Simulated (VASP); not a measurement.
Here is a VASP 6.6.1 calculation.

The input POSCAR:

```
BaRe2
1.0
    4.1476141022     -0.0000000026      0.0000000000
   -2.0738070489      3.5919391789      0.0000000000
    0.0000000000      0.0000000000      5.6002836602
Ba Re
1 2
Direct
    0.0000000000      0.0000000000      0.0000000000
    0.3333333333      0.6666666667      0.5000000000
    0.6666666667      0.3333333333      0.5000000000
```

File INCAR.step1:

```
ALGO = Normal
EDIFF = 1E-5
ENCUT = 610
GGA = PE
GGA_COMPAT = False
ISMEAR = -5
LASPH = True
LCHARG = False
LREAL = False
LWAVE = True
NBANDS = 27
NELM = 120
PREC = Accurate
SIGMA = 0.1
```

INCAR.step2

```
ALGO = Normal
EDIFF = 1E-6
ENCUT = 610
GGA_COMPAT = False
ISIF = 2
ISMEAR = -5
ISTART = 1
LASPH = True
LCHARG = False
LMIXTAU = True
LREAL = False
LWAVE = False
METAGGA = R2SCAN
NBANDS = 27
NELM = 120
PREC = Accurate
SIGMA = 0.1
```

The input KPOINTS:

```
k-points
0
Gamma
  5 5 5
```

Potentials or basis: VASP PAW PBE potentials, release 64 (Ba_sv, Re_sv_GW).

The run is started by

```sh
$ cat potpaw_PBE.64/Ba_sv/POTCAR potpaw_PBE.64/Re_sv_GW/POTCAR > POTCAR
$ cp INCAR.step1 INCAR
$ mpirun -np 1 vasp_std > vasp.out
$ cp INCAR.step2 INCAR
$ mpirun -np 1 vasp_std > vasp.out
```

(1) What does it give for the pressure?

(2) Estimate the band gap on the k mesh.

Results:

(1) 0.2 GPa.

(2) zero (bands 20 and 21 overlap by 1.33 eV).

Caveat: the PAW data sets were made with another functional, which shifts forces and pressure a little; spin-orbit coupling is left out, which moves the levels of the heavy elements; tetrahedron occupations give inexact forces and stress in metals.

The r2SCAN single point behind this (3 atoms in its input) needed 3.3 min on one MPI rank of Intel Xeon Platinum 8259CL (Skylake/Cascade Lake). The host was shared with other jobs.
